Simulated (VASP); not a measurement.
The system is ZrSi7.

```xyz
8
Lattice="5.2000 0.0000 0.0000 0.0000 5.2000 0.0000 0.0000 0.0000 5.2000" Properties=species:S:1:pos:R:3 pbc="T T T"
Zr    0.0000    0.0000    0.0000
Si    3.9520    1.2480    3.9520
Si    1.2480    3.9520    3.9520
Si    3.9520    3.9520    1.2480
Si    1.2480    1.2480    1.2480
Si    2.6000    0.0000    2.6000
Si    0.0000    2.6000    2.6000
Si    2.6000    2.6000    0.0000
```

| Property | Result |
| --- | --- |
| Program | VASP 6.6.1 |
| Task | relaxation of cell and atoms |
| Functional | PBE |
| Potentials or basis | VASP PAW PBE potentials, release 64 (Zr_sv, Si) |
| Cutoff | 500 eV |
| k mesh | 3 × 3 × 3 |
| Occupations | gaussian, width 0.2 eV |
| Spin | no spin polarisation |

At the start: pressure 35.3 GPa; volume 17.58 Å³/atom.

Q: How do energy, volume and symmetry change on relaxing?

A: Over 8 steps the energy falls by 825.0 meV/atom and the volume is 22.58 Å³/atom (+28.5 %); space group P-43m (No. 215, to 0.1 Å) before and after.

Step by step:
```csv
step,energy change (eV),largest force (eV/Å),pressure (GPa),volume (Å³)
1,0.0000,6.9762,35.35,140.61
2,-3.6277,1.5007,-11.43,235.19
3,-6.5218,0.2824,-2.54,187.96
4,-6.5403,0.4573,-1.60,185.58
5,-6.5419,0.5452,-1.13,184.43
6,-6.5933,0.2314,-0.02,180.84
7,-6.5981,0.0999,0.48,179.35
8,-6.6003,0.0376,-0.15,180.65
```

Final structure:
```
Zr Si
1.0
     5.65297    0.00000    0.00000
     0.00000    5.65297    0.00000
     0.00000    0.00000    5.65297
Zr Si
1 7
Direct
  0.00000 0.00000 0.00000
  0.73396 0.26604 0.73396
  0.26604 0.73396 0.73396
  0.73396 0.73396 0.26604
  0.26604 0.26604 0.26604
  0.50000 0.00000 0.50000
  0.00000 0.50000 0.50000
  0.50000 0.50000 0.00000
```

Caveat: the volume moved by over 15 % at a fixed basis, so the end points are rough; the relaxation stopped at a loose force limit of 0.08 eV/Å, so its end isn't a converged minimum.

Run time: the PBE cell relaxation behind this (8 atoms in its input) took 2.5 min on one MPI rank of Intel Xeon 8481C. The command was `mpirun -np 1 vasp_std > vasp.out`. The host was shared, so the time is rough.
